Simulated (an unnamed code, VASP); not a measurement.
One calculation of C, two programs

```
C
1.0
     3.57239    0.02081   -0.03372
    -0.02081   -3.54472    0.01556
     0.03372    0.01556   -3.53496
C
8
Direct
  0.48985 0.99608 0.94025
  0.00149 0.52703 0.02969
  0.99278 0.04282 0.51998
  0.55285 0.56223 0.45903
  0.71462 0.73794 0.79111
  0.26195 0.19265 0.67388
  0.18258 0.70223 0.28888
  0.80387 0.23903 0.29718
```

Change from the starting cell: all atoms moved at random (sigma 0.15 Å a component), cell strained at random (sigma 0.01).

Alike in both runs: task single point; functional r2SCAN; k mesh 6 × 6 × 6; occupations gaussian, width 0.05 eV; no spin polarisation.

|  | VASP | unnamed code |
| --- | --- | --- |
| version | VASP 6.6.1 | unnamed code |
| potentials or method | VASP PAW PBE potentials, release 64 (C) | scalar-relativistic, plane waves, PAW |
| plane-wave cutoff (eV) | 660 | 500 |
| valence electrons in the cell | 32 | 32 |

|  | VASP | unnamed code | unnamed code less VASP |
| --- | --- | --- | --- |
| gap on the k mesh at the Fermi level (eV) | none | none | - |
| pressure (GPa) | 68.2 | 67.9 | -0.35 |
| traceless stress, the component that is largest in VASP (GPa) | -22.98 | -23.04 | -0.064 |
| rms of the force components (eV/Å) | 7.250 | 7.210 | -0.0390 |

VASP's potentials were made for PBE, not for r2SCAN. Atom by atom the forces differ by 0.052 eV/Å (rms over components). A gap of «none» marks a metal or a gap that the smearing closes. Both programs put the cell under a high pressure, so it lies far from rest at this level. The functional is the same, so the differences come from potentials, cutoffs and numerics.

Noted on VASP's run: the cell as given lies far from equilibrium.

Cost of the runs:

|  | VASP | unnamed code |
| --- | --- | --- |
| wall time | not given | 4.8 s |
| run on | 1 core | 2 threads |
| processor | virtual AMD Turin | AMD EPYC 9R45 (Zen 5) |
| launch command | `mpirun -np 1 vasp_std > vasp.out` | `dft run input.yaml --threads 2 --pin off --max-ram 5120MiB --backend cpu --events-out ev --progress --plain --runs-dir out` |

Each time is that of a single run on a shared host, so it is rough. A run may also have computed things that aren't shown. The unnamed code was a development build. These times show the scale of the cost.
